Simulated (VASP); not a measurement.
# PIr in VASP: a series of runs, part 3 of 3

VASP 6.6.1. Earlier steps stand in the parts before.

### 4 Single point, LDA

INCAR

```
SYSTEM = PIr
PREC     = Accurate       ! precision mode
ENCUT    = 500            ! plane-wave cutoff, eV
EDIFF    = 1E-6           ! SCF threshold, eV
ISMEAR   = 0              ! smearing method
SIGMA    = 0.05           ! smearing width, eV
LREAL    = .FALSE.        ! projectors in reciprocal space
LASPH    = .TRUE.         ! aspherical terms in the spheres
NELM     = 120            ! most SCF steps
ALGO     = Normal         ! electronic algorithm
ISIF     = 2              ! what is computed and relaxed
LWAVE    = .FALSE.        ! write WAVECAR
LCHARG   = .FALSE.        ! write CHGCAR
GGA      = CA             ! functional
NBANDS   = 18             ! bands
GGA_COMPAT= .FALSE.
```

KPOINTS

```
Automatic mesh
0
G
  12 12 12
  0 0 0
```

POSCAR

```
PIr
1.0
    0.0000000000      2.6258420330      2.6258420330
    2.6258420330      0.0000000000      2.6258420330
    2.6258420330      2.6258420330      0.0000000000
Ir P
1 1
Direct
    0.0000000000      0.0000000000      0.0000000000
    0.2500000000      0.2500000000      0.2500000000
```

Potentials or basis: VASP PAW LDA potentials, release 64 (Ir_sv_GW, P).

Launch:

```sh
cat potpaw_LDA.64/Ir_sv_GW/POTCAR potpaw_LDA.64/P/POTCAR > POTCAR
mpirun -np 1 vasp_std > vasp.out
```

OUTCAR:

```text
SYSTEM = PIr
   PREC = Accurate
   ENCUT = 500
   EDIFF = 1E-6
   ISMEAR = 0
   LREAL = .FALSE.
   LASPH = .TRUE.
   NELM = 120
   ISIF = 2
   GGA = CA

 ion  position               nearest neighbor table
   1  0.000  0.000  0.000-   2 2.27   2 2.27   2 2.27   2 2.27
   2  0.250  0.250  0.250-   1 2.27   1 2.27   1 2.27   1 2.27

  LATTYP: Found a face centered cubic cell.
 ALAT       =     5.2516840660

  Lattice vectors:

 A1 = (   0.0000000000,   2.6258420330,   2.6258420330)
 A2 = (   2.6258420330,   0.0000000000,   2.6258420330)
 A3 = (   2.6258420330,   2.6258420330,   0.0000000000)

Analysis of symmetry for initial positions (statically):
=====================================================================
 Subroutine PRICEL returns:
 Original cell was already a primitive cell.

 Routine SETGRP: Setting up the symmetry group for a
 face centered cubic supercell.

 Subroutine GETGRP returns: Found 24 space group operations
 (whereof 24 operations were pure point group operations)
 out of a pool of 48 trial point group operations.

The static configuration has the point symmetry T_d .

Analysis of symmetry for dynamics (positions and initial velocities):
=====================================================================
 Subroutine PRICEL returns:
 Original cell was already a primitive cell.

 Routine SETGRP: Setting up the symmetry group for a
 face centered cubic supercell.

 Subroutine GETGRP returns: Found 24 space group operations
 (whereof 24 operations were pure point group operations)
 out of a pool of 48 trial point group operations.

The dynamic configuration has the point symmetry T_d .

 Subroutine INISYM returns: Found 24 space group operations
 (whereof 24 operations are pure point group operations),
 and found     1 'primitive' translations

----------------------------------------------------------------------------------------

                                     Primitive cell

  volume of cell :      36.2106

  direct lattice vectors                    reciprocal lattice vectors
     0.000000000  2.625842033  2.625842033    -0.190415110  0.190415110  0.190415110
     2.625842033  0.000000000  2.625842033     0.190415110 -0.190415110  0.190415110
     2.625842033  2.625842033  0.000000000     0.190415110  0.190415110 -0.190415110

  length of vectors
     3.713501416  3.713501416  3.713501416     0.329808645  0.329808645  0.329808645

  position of ions in fractional coordinates (direct lattice)
     0.000000000  0.000000000  0.000000000
     0.250000000  0.250000000  0.250000000

  ion indices of the primitive-cell ions
   primitive index   ion index
                 1           1
                 2           2

----------------------------------------------------------------------------------------

 KPOINTS: Automatic mesh

Automatic generation of k-mesh.
 Grid dimensions read from file:
 generate k-points for:   12   12   12

 Generating k-lattice:

  Cartesian coordinates                     Fractional coordinates (reciprocal lattice)
    -0.015867926  0.015867926  0.015867926     0.083333333  0.000000000  0.000000000
     0.015867926 -0.015867926  0.015867926     0.000000000  0.083333333  0.000000000
     0.015867926  0.015867926 -0.015867926     0.000000000  0.000000000  0.083333333

  Length of vectors
     0.027484054  0.027484054  0.027484054

  Shift w.r.t. Gamma in fractional coordinates (k-lattice)
     0.000000000  0.000000000  0.000000000

 Subroutine IBZKPT returns following result:
 ===========================================

 Found     72 irreducible k-points:

 Following reciprocal coordinates:
            Coordinates               Weight
  0.000000  0.000000  0.000000      1.000000
  0.083333  0.000000  0.000000      8.000000
  0.166667  0.000000  0.000000      8.000000
  0.250000  0.000000  0.000000      8.000000
  0.333333  0.000000  0.000000      8.000000
  0.416667  0.000000  0.000000      8.000000
[... 16 lines left out ...]
  0.500000  0.166667  0.000000     24.000000
 -0.416667  0.166667  0.000000     24.000000
 [... further k-points ...]
   k-points           NKPTS =     72   k-points in BZ     NKDIM =     72   number of bands    NBANDS=     18
   number of dos      NEDOS =    301   number of ions     NIONS =      2
   total plane-waves  NPLWV =  21952
   dimension x,y,z NGX =    28 NGY =   28 NGZ =   28
   dimension x,y,z NGXF=    56 NGYF=   56 NGZF=   56
   ions per type =               1   1
   NGX,Y,Z   is equivalent  to a cutoff of  12.54, 12.54, 12.54 a.u.
   NGXF,Y,Z  is equivalent  to a cutoff of  25.07, 25.07, 25.07 a.u.
 SYSTEM =  PIr
   PREC   = accura    normal or accurate (medium, high low for compatibility)
   ISTART =      0    job   : 0-new  1-cont  2-samecut
   ICHARG =      2    charge: 1-file 2-atom 10-const
   ISPIN  =      1    spin polarized calculation?
   LNONCOLLINEAR =      F non collinear calculations
   LSORBIT =      F    spin-orbit coupling
   LASPH  =      T    aspherical Exc in radial PAW
   ENCUT  =  500.0 eV  36.75 Ry    6.06 a.u.   6.77  6.77  6.77*2*pi/ulx,y,z
   NELM   =    120;   NELMIN=  2; NELMDL= -5     # of ELM steps
   EDIFF  = 0.1E-05   stopping-criterion for ELM
   LREAL  =      F    real-space projection
   EDIFFG = 0.1E-04   stopping-criterion for IOM
   NSW    =      0    number of steps for IOM
   IBRION =     -1    ionic relax: 0-MD 1-quasi-New 2-CG
   NFREE  =      0    steps in history (QN), initial steepest desc. (CG)
   ISIF   =      2    stress and relaxation
   ISYM   =      2    0-nonsym 1-usesym 2-fastsym
   POTIM  = 0.5000    time-step for ionic-motion
   TEBEG  =    0.0;   TEEND  =   0.0 temperature during run
   PSTRESS=    0.0 pullay stress
   NELECT =      22.0000    total number of electrons
   NUPDOWN=      -1.0000    fix difference up-down
   EMIN   =  10.00;   EMAX   =-10.00  energy-range for DOS
   EFERMI =   0.00;   METHOD = LEGACY
   ISMEAR =     0;   SIGMA  =   0.05  broadening in eV -4-tet -1-fermi 0-gaus
   EFERMI_NEDOS =   21; number of points for ismear=-14 and -15
   IALGO  =     38    algorithm
   IMIX   =      4    mixing-type and parameters
     AMIX     =   0.40;   BMIX     =  1.00
     AMIX_MAG =   1.60;   BMIX_MAG =  1.00
  volume/ion in A,a.u.               =      18.11       122.18
  Fermi-wavevector in a.u.,A,eV,Ry     =   1.386555  2.620209 26.157677  1.922535
  Thomas-Fermi vector in A             =   2.510860
   LORBIT       =      0    0 simple, 1 ext, 2 COOP (PROOUT), +10 PAW based schemes
   GGA     = CA    functional components
   LHFCALC =     F    Hartree Fock is set to
   AEXX    =    0.0000 exact exchange contribution
   IVDW    =     0    specifies the selected vdW correction
   LEPSILON=     F    determine dielectric tensor
   LRPA    =     F    only Hartree local field effects (RPA)
 non-spin polarized calculation
 Gauss-broadening in eV      SIGMA  =   0.05
  energy-cutoff  :      500.00
  volume of cell :       36.21
 maximum number of plane-waves:       941
   NGX = 13   NGY = 13   NGZ = 13

 number of electron      22.0000001 magnetization

 Free energy of the ion-electron system (eV)
  ---------------------------------------------------
  ext. energy  EPLUGINS =         0.00000000
  ---------------------------------------------------
  free energy    TOTEN  =       -17.62716919 eV

  energy without entropy =      -17.62519501  energy(sigma->0) =      -17.62618210

 E-fermi :   7.5573     XC(G=0): -11.5492

 val. band max:        7.5535824432   @ k =  -0.3333   0.3333   0.0833
 cond. band min:       7.6493057796   @ k =  -0.4167   0.3333   0.1667
 fundamental gap:      0.0957233364
 Fermi energy:         7.5572755018

 k-point     1 :       0.0000    0.0000    0.0000
  band No.  band energies     occupation
      1     -84.4680      2.00000
      2     -41.6066      2.00000
      3     -41.6066      2.00000
      4     -41.6066      2.00000
      5      -5.5833      2.00000
      6       1.8551      2.00000
[... 10 lines left out ...]
     17      15.0662      0.00000
     18      20.6112      0.00000

 k-point     2 :       0.0833    0.0000    0.0000
  band No.  band energies     occupation
      1     -84.4675      2.00000
      2     -41.6074      2.00000
      3     -41.6061      2.00000
      4     -41.6061      2.00000
      5      -5.4947      2.00000
      6       1.7895      2.00000
[... 10 lines left out ...]
     17      15.1839      0.00000
     18      20.9042      0.00000
[... 442 lines left out ...]
 k-point    24 :      -0.4167    0.1667    0.0000
  band No.  band energies     occupation
      1     -84.4671      2.00000
      2     -41.6288      2.00000
      3     -41.6142      2.00000
      4     -41.6107      2.00000
      5      -3.8809      2.00000
      6       1.7006      2.00000
[... 10 lines left out ...]
     17      18.6233      0.00000
     18      20.2434      0.00000

 [... further k-points ...]
[... 5 lines left out ...]
  --------------------------------------------------------------------------------------
  -------------------------------------------------------------------------------------
  Total       -2.0435541     -2.0435541     -2.0435541     -0.0000000      0.0000000      0.0000000
  in kB      -90.4192600    -90.4192600    -90.4192600     -0.0000000      0.0000000      0.0000000
  external PRESSURE =     -90.4192600 kB  Pullay stress =       0.0000000 kB

 VOLUME and BASIS-vectors are now :
 -----------------------------------------------------------------------------
  energy-cutoff  :      500.00
  volume of cell :       36.21
      direct lattice vectors                 reciprocal lattice vectors
     0.000000000  2.625842033  2.625842033    -0.190415110  0.190415110  0.190415110
     2.625842033  0.000000000  2.625842033     0.190415110 -0.190415110  0.190415110
     2.625842033  2.625842033  0.000000000     0.190415110  0.190415110 -0.190415110

 POSITION                                       TOTAL-FORCE (eV/Angst)
 -----------------------------------------------------------------------------------
      0.00000      0.00000      0.00000         0.000000      0.000000      0.000000
      1.31292      1.31292      1.31292        -0.000000     -0.000000     -0.000000
 -----------------------------------------------------------------------------------
    total drift:                                0.000000      0.000000      0.000000

  FREE ENERGIE OF THE ION-ELECTRON SYSTEM (eV)
  ---------------------------------------------------
  free  energy   TOTEN  =       -17.6271691938 eV

  energy  without entropy=      -17.6251950095  energy(sigma->0) =      -17.62618210
```

It took 25 s on 1 thread of Intel Xeon Platinum 8488C (Sapphire Rapids), shared host; peak memory 0.17 GiB.

What came out:

- Free energy: -17.6272 eV
- Pressure: -9.0 GPa
- Band gap on the k mesh: zero (band 11 reaches 11.14 eV, above the bottom of band 12 at 7.03 eV)

Levels at points of the mesh, in eV from the Fermi level:
| k point | band 7 | band 8 | band 9 | band 10 | band 11 | band 12 | band 13 | band 14 | band 15 | band 16 |
| --- | --- | --- | --- | --- | --- | --- | --- | --- | --- | --- |
| (0.00, 0.00, 0.00) | -5.70 | -5.70 | -2.78 | -2.78 | 3.45 | 5.08 | 5.08 | 5.08 | 7.51 | 7.51 |
| (0.50, 0.00, 0.00) | -5.24 | -5.24 | -2.41 | -2.41 | -2.07 | 2.37 | 2.37 | 4.68 | 9.22 | 9.22 |
| (0.50, 0.50, 0.00) | -3.93 | -3.93 | -3.10 | -1.97 | -1.93 | -0.41 | -0.41 | 6.91 | 6.99 | 11.26 |

Caveat: spin-orbit coupling is left out, which moves the levels of the heavy elements.

### 5 Summary

```csv
level,potentials or basis,cell,cutoff (eV),second run,gap on the mesh (eV),pressure (GPa),largest force (eV/Å)
PBE,"VASP PAW PBE potentials, release 64 (Ir, P)","a = 3.714 Å, angles 60.0°, 2 atoms",520,-,none,1.0,1.30
PBE,"VASP PAW PBE potentials, release 64 (Ir, P)","a = 3.714, b = 3.714, c = 3.769 Å, angles 59.5, 59.5, 59.0°, 2 atoms",520,-,none,0.6,0.46
LDA,"VASP PAW LDA potentials, release 64 (Ir_sv_GW, P)","a = 3.714 Å, angles 60.0°, 2 atoms",500,valence_matched,none,-9.0,-
```

Alike in all rows: task single point; no spin polarisation; k mesh 12 × 12 × 12; smearing gaussian 0.05 eV.

Caveats: spin-orbit coupling is left out, which moves the levels of the heavy elements; forces of over 1 eV/Å act on the atoms, so gaps and moduli don't describe the material at rest (some runs).

Total energies depend on the potentials used, so only differences within one code and one set of settings carry meaning.
